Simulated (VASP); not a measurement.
MoN2:

```xyz
3
Lattice="1.4270 0.8239 5.3127 -1.4270 0.8239 5.3127 0.0000 -1.6478 5.3127" Properties=species:S:1:pos:R:3 pbc="T T T"
Mo    1.4270    0.8239    5.3127
N     0.0000    0.0000    4.1120
N     0.0000    0.0000    6.4071
```

```yaml
Program: VASP 6.6.1
Task: relaxation of cell and atoms
Functional: PBE
Dispersion: D3(BJ)
Potentials_or_basis: VASP PAW PBE potentials, release 64 (Mo_sv, N)
Cutoff: 520 eV
k_mesh: 12 × 12 × 12
Occupations: gaussian, width 1 eV
Spin: no spin polarisation
```

At the start: pressure 15.3 GPa; volume 12.49 Å³/atom.

Q: How do energy, volume and symmetry change on relaxing?

A: Over 28 steps the energy falls by 104.3 meV/atom and the volume is 11.47 Å³/atom (-8.2 %); space group R3m (No. 160, to 0.1 Å) before and after.

The path:
| step | energy change (eV) | largest force (eV/Å) | pressure (GPa) | volume (Å³) |
| --- | --- | --- | --- | --- |
| 1 | 0.0000 | 1.2030 | 15.28 | 37.48 |
| 2 | 0.2350 | 2.2673 | -22.96 | 44.23 |
| 3 | -0.1743 | 0.8582 | -3.46 | 39.97 |
| 4 | -0.1745 | 0.8339 | -2.96 | 39.89 |
| 5 | -0.2231 | 0.4897 | 0.36 | 39.49 |
| 6 | -0.2250 | 0.2753 | -0.23 | 39.56 |
| 7 | -0.2310 | 0.1975 | -1.13 | 39.44 |
| 8 | -0.2408 | 0.1497 | -3.68 | 39.06 |
| 9 | -0.2429 | 0.1591 | -3.53 | 38.96 |
| 10 | -0.2488 | 0.2260 | -3.06 | 38.65 |
| 11 | -0.2593 | 0.3625 | -2.07 | 38.04 |
| 12 | -0.2743 | 0.6413 | 0.24 | 36.82 |
| 13 | -0.2669 | 1.1886 | 6.46 | 34.39 |
| 14 | -0.2767 | 0.9287 | 3.04 | 35.69 |
| 15 | -0.2807 | 0.8978 | 2.98 | 35.48 |
| 16 | -0.2900 | 0.8040 | 2.92 | 34.87 |
| 17 | -0.2939 | 0.5953 | 3.36 | 33.64 |
| 18 | -0.2948 | 0.6525 | 3.23 | 33.92 |
| 19 | -0.3006 | 0.5092 | 1.82 | 34.12 |
| 20 | -0.3067 | 0.2101 | -1.61 | 34.61 |
| 21 | -0.3089 | 0.1702 | -1.32 | 34.58 |
| 22 | -0.3127 | 0.0385 | -0.45 | 34.47 |
| 23 | -0.3129 | 0.0179 | -0.12 | 34.43 |
| 24 | -0.3129 | 0.0140 | -0.15 | 34.44 |
| 25 | -0.3130 | 0.0044 | -0.02 | 34.42 |
| 26 | -0.3130 | 0.0051 | 0.00 | 34.42 |
| 27 | -0.3130 | 0.0032 | 0.00 | 34.42 |
| 28 | -0.3130 | 0.0015 | 0.00 | 34.42 |

Final structure:
```
Mo N
1.0
     1.48592    0.85790    4.49995
    -1.48592    0.85790    4.49995
     0.00000   -1.71580    4.49995
Mo N
1 2
Direct
  0.99803 0.99803 0.99803
  0.24873 0.24873 0.24873
  0.41324 0.41324 0.41324
```

Caveat: so wide a smearing shifts energies and pressures.

The PBE+D3(BJ) cell relaxation behind this (3 atoms in its input) took 62 min (wall time) on one MPI rank of AMD EPYC 9R45 (Zen 5). Launch command: `mpirun -np 1 vasp_std > vasp.out`. The host was shared, so the time is rough.
